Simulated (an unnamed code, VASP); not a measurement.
Be4Ga2C in VASP and in the unnamed code

```
Be Ga C
1.0
     3.02800   -4.10672    0.00000
     3.02800    4.10672    0.00000
    -0.29308    0.00000    3.05783
Be Ga C
4 2 1
Direct
  0.24177 0.24177 0.46426
  0.23677 0.76323 0.00000
  0.75823 0.75823 0.53574
  0.76323 0.23677 0.00000
  0.00000 0.50000 0.50000
  0.50000 0.00000 0.50000
  0.00000 0.00000 0.00000
```

Change from the starting cell: species swapped into the Li2CrCl4 type (C2/m, No. 12).

Alike in both runs: task relaxation of cell and atoms; functional PBE; k mesh 4 × 4 × 6; occupations gaussian, width 0.1 eV; no spin polarisation.

|  | VASP | unnamed code |
| --- | --- | --- |
| version | VASP 6.6.1 | unnamed code |
| potentials or method | VASP PAW PBE potentials, release 64 (Be, Ga_d, C), cutoff 600 eV | scalar-relativistic, plane waves, PAW |
| valence electrons in the cell | 38 | 38 |

VASP gave:

| Item | Value |
| --- | --- |
| gap on the k mesh at the Fermi level, each at its own relaxed structure (eV) | none |
| relaxed volume (Å³/atom) | 14.31 |
| relaxed cell length with the largest relative difference (Å) | 2.804 |

Q: Which values does the unnamed code return?

A: gap on the k mesh at the Fermi level, each at its own relaxed structure (eV): none; relaxed volume (Å³/atom): 13.39; relaxed cell length with the largest relative difference (Å): 2.862.

A gap of «none» marks a metal or a gap that the smearing closes. One of these differences is far larger than is usual between the two programs; its cause wasn't traced.

Noted on VASP's run: the volume moved by over 15 %.

Run times:

|  | VASP | unnamed code |
| --- | --- | --- |
| wall time | not given | 257 s |
| run on | 1 core | 1 thread |
| processor | Intel Xeon Platinum 8259CL (Skylake/Cascade Lake) | Arm Neoverse N1 |
| launch command | `mpirun -np 1 vasp_std > vasp.out` | `dft run input.yaml --threads 1 --pin off --max-ram 2560MiB --backend cpu --events-out ev --progress --plain --runs-dir out` |

Each run was timed once on a host shared with other jobs, which can slow it. The unnamed code's time covers its whole relaxation, of 23 steps. The unnamed code was a development build. These times show the scale of the cost.
